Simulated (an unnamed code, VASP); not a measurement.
## WS2 in VASP and in the unnamed code

INCAR

```
PREC = Accurate ; ENCUT = 520
EDIFF = 1E-6 ; ISMEAR = 0
SIGMA = 0.05 ; LREAL = F
LASPH = T ; NELM = 60
ALGO = Normal ; ISIF = 2
LWAVE = F ; LCHARG = T
GGA = PS ; IVDW = 12
LELF = T ; LVHAR = T
NBANDS = 20
```

The input KPOINTS:

```
regular mesh
0
Gamma
  12 12 12
```

The input POSCAR:

```
WS2
1.0
    1.5114088041      0.8726122799      6.2246004891
   -1.5114088041      0.8726122799      6.2246004891
    0.0000000000     -1.7452245598      6.2246004891
W S
1 2
Direct
    0.9993606434      0.9993606434      0.9993606434
    0.7554860797      0.7554860797      0.7554860797
    0.5764532769      0.5764532769      0.5764532769
```

Input for the unnamed code:

```yaml
crystal:
  lattice:
    - [1.5114088041, 0.8726122799, 6.2246004891]
    - [-1.5114088041, 0.8726122799, 6.2246004891]
    - [0.0, -1.7452245598, 6.2246004891]
  atoms:
    - { symbol: W, position: [0.9993606434, 0.9993606434, 0.9993606434] }
    - { symbol: S, position: [0.7554860797, 0.7554860797, 0.7554860797] }
    - { symbol: S, position: [0.5764532769, 0.5764532769, 0.5764532769] }
basis:
  ecutwfc: 420
kpoints:
  mp_grid: { grid: [12, 12, 12] }
hamiltonian:
  xc: pbesol
  dispersion: d3bj
scf:
  occupations: { method: gaussian, width: 0.05 }
output:
  forces: true
  stress: true
  eigenvalues: true
```

Alike in both runs: task single point; functional PBEsol; dispersion D3(BJ); k mesh 12 × 12 × 12; occupations gaussian, width 0.05 eV; no spin polarisation.

|  | VASP | unnamed code |
| --- | --- | --- |
| version | VASP 6.6.1 | unnamed code |
| potentials or method | VASP PAW PBE potentials, release 64 (W_sv, S) | scalar-relativistic, plane waves, PAW |
| plane-wave cutoff (eV) | 520 | 420 |
| valence electrons in the cell | 26 | 26 |

```tsv
	VASP	unnamed code	unnamed code less VASP
gap on the k mesh at the Fermi level (eV)	1.04	1.02	-0.017
least direct gap on the mesh (eV)	1.95	1.95	-0.006
pressure (GPa)	-0.9	-1.1	-0.16
traceless stress, the component that is largest in VASP (GPa)	-13.87	-13.87	0.000
rms of the force components (eV/Å)	0.544	0.554	+0.0091
```

VASP's potentials were made for PBE, not for PBEsol. Atom by atom the forces differ by 0.009 eV/Å (rms over components).

Neither program's run includes spin-orbit coupling.

How long it took:

- unnamed code: 16 s of wall time on 1 thread of an AMD EPYC 7R43 (Zen 3), started by `dft run input.yaml --threads 1 --pin off --max-ram 2560MiB --backend cpu --events-out ev --progress --plain --runs-dir out`.

Each run was timed once on a host shared with other jobs, which can slow it. A time includes anything else that the run computed. The unnamed code was a development build.
